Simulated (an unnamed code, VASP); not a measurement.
Two plane-wave programs on K

File INCAR:

```
SYSTEM = K
PREC = Accurate
ENCUT = 500
EDIFF = 1E-6
ISMEAR = -5
SIGMA = 0.1
LREAL = .FALSE.
LASPH = .TRUE.
NELM = 120
ALGO = Normal
ISIF = 2
LWAVE = .FALSE.
LCHARG = .FALSE.
GGA = PE
NBANDS = 10
GGA_COMPAT = .FALSE.
```

The input KPOINTS:

```
Automatic mesh
0
G
  6 6 6
  0 0 0
```

POSCAR

```
K
1.0
   -2.6180000000      2.6180000000      2.6180000000
    2.6180000000     -2.6180000000      2.6180000000
    2.6180000000      2.6180000000     -2.6180000000
K
1
Direct
    0.0000000000      0.0000000000      0.0000000000
```

Input for the unnamed code:

```yaml
crystal:
  lattice:
    - [-2.618, 2.618, 2.618]
    - [2.618, -2.618, 2.618]
    - [2.618, 2.618, -2.618]
  atoms:
    - { symbol: K, position: [0.0, 0.0, 0.0] }
basis:
  ecutwfc: 420
kpoints:
  mp_grid: { grid: [6, 6, 6] }
  band_path: { path: [[0, 0, 0], [0.5, 0, 0], [0.5, 0.5, 0.5]], npoints: 8 }
hamiltonian:
  xc: pbe
scf:
  occupations: { method: tetrahedron }
output:
  forces: true
  stress: true
  eigenvalues: true
```

Alike in both runs: task single point; functional PBE; k mesh 6 × 6 × 6; occupations tetrahedron; no spin polarisation.

|  | VASP | unnamed code |
| --- | --- | --- |
| version | VASP 6.6.1 | unnamed code |
| potentials or method | VASP PAW PBE potentials, release 64 (K_sv) | scalar-relativistic, plane waves, PAW |
| plane-wave cutoff (eV) | 500 | 420 |
| valence electrons in the cell | 9 | 9 |

```csv
,VASP,unnamed code,unnamed code less VASP
gap on the k mesh at the Fermi level (eV),none,none,-
pressure (GPa),0.1,0.1,+0.01
```

A gap of «none» marks a metal or a gap that the smearing closes. The unnamed code's warnings: band table not solved further, tetrahedron derivatives may miss energy slope.

How long it took:

|  | unnamed code | VASP |
| --- | --- | --- |
| wall time | 2.4 s | not given |
| run on | 1 thread | 1 core |
| processor | not recorded | AMD EPYC 7R13 (Zen 3) |
| launch command | `dft run input.yaml --threads 1 --pin off --max-ram 1331MiB --backend cpu --events-out ev --progress --plain --runs-dir out` | `mpirun -np 1 vasp_std > vasp.out` |

Each run was timed once on a host shared with other jobs, which can slow it. A time includes anything else that the run computed. The unnamed code was a development build.
